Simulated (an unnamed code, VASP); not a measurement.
# Two plane-wave programs on LiF

The input INCAR:

```
PREC = Accurate ; ENCUT = 600
EDIFF = 1E-6 ; ISMEAR = 0
SIGMA = 0.02 ; LREAL = F
LASPH = T ; NELM = 100
ALGO = Normal ; ISIF = 3
LWAVE = F ; LCHARG = F
GGA = PE ; IBRION = 2
NSW = 100 ; EDIFFG = -0.01
```

File KPOINTS:

```
Automatic mesh
0
Gamma
  6 6 6
```

File POSCAR:

```
LiF
1.0
    3.9377703268      0.0000000000      0.0000000000
    0.0000000000      3.9377703268      0.0000000000
    0.0000000000      0.0000000000      3.9377703268
Li F
3 3
Direct
    0.0000000000      0.5000000000      0.0000000000
    0.0000000000      0.0000000000      0.5000000000
    0.5000000000      0.0000000000      0.0000000000
    0.5000000000      0.0000000000      0.5000000000
    0.5000000000      0.5000000000      0.0000000000
    0.0000000000      0.5000000000      0.5000000000
```

Input for the unnamed code:

```yaml
crystal:
  lattice:
    - [3.9377703268, 0.0, 0.0]
    - [0.0, 3.9377703268, 0.0]
    - [0.0, 0.0, 3.9377703268]
  atoms:
    - { symbol: Li, position: [0.0, 0.5, 0.0] }
    - { symbol: Li, position: [0.0, 0.0, 0.5] }
    - { symbol: Li, position: [0.5, 0.0, 0.0] }
    - { symbol: F, position: [0.5, 0.0, 0.5] }
    - { symbol: F, position: [0.5, 0.5, 0.0] }
    - { symbol: F, position: [0.0, 0.5, 0.5] }
basis:
  ecutwfc: 420
kpoints:
  mp_grid: { grid: [6, 6, 6] }
hamiltonian:
  xc: pbe
scf:
  occupations: { method: gaussian, width: 0.02 }
output:
  forces: true
  stress: true
  eigenvalues: true
relax:
  adjacent_minimum: "off"
  f_tol: 0.01
  max_steps: 80
  cell: { stress_tol: 0.05 }
```

Alike in both runs: task relaxation of cell and atoms; functional PBE; k mesh 6 × 6 × 6; occupations gaussian, width 0.02 eV; no spin polarisation.

|  | VASP | unnamed code |
| --- | --- | --- |
| version | VASP 6.6.1 | unnamed code |
| potentials or method | VASP PAW PBE potentials, release 64 (Li_sv, F) | scalar-relativistic, plane waves, PAW |
| plane-wave cutoff (eV) | 600 | 420 |
| valence electrons in the cell | 30 | 30 |

The unnamed code gave:

```
gap on the k mesh at the Fermi level, each at its own relaxed structure (eV)  : 3.36
relaxed volume (Å³/atom)                                                      : 10.21
relaxed length of the cell vector where the two differ most in proportion (Å) : 3.941
```

Question: Estimate VASP's values.

Answer: gap on the k mesh at the Fermi level, each at its own relaxed structure (eV): 3.32; relaxed volume (Å³/atom): 10.11; relaxed length of the cell vector where the two differ most in proportion (Å): 3.929.

Noted on VASP's run: the cutoff is under 1.25 times that of the potentials, so the pressure is a little rough.

Time and hardware:

|  | unnamed code | VASP |
| --- | --- | --- |
| wall time | 16 s | not given |
| run on | 1 thread | 1 core |
| processor | Intel Xeon at 2.5 GHz (Skylake/Cascade Lake) | AMD EPYC 7R13 (Zen 3) |
| launch command | `dft run input.yaml --threads 1 --pin off --max-ram 2560MiB --backend cpu --events-out ev --progress --plain --runs-dir out` | `mpirun -np 1 vasp_std > vasp.out` |

Each time is that of a single run on a host shared with other jobs, which can slow it. The unnamed code's time covers its whole relaxation, of 4 steps. The unnamed code was a development build. These times show the scale of the cost.
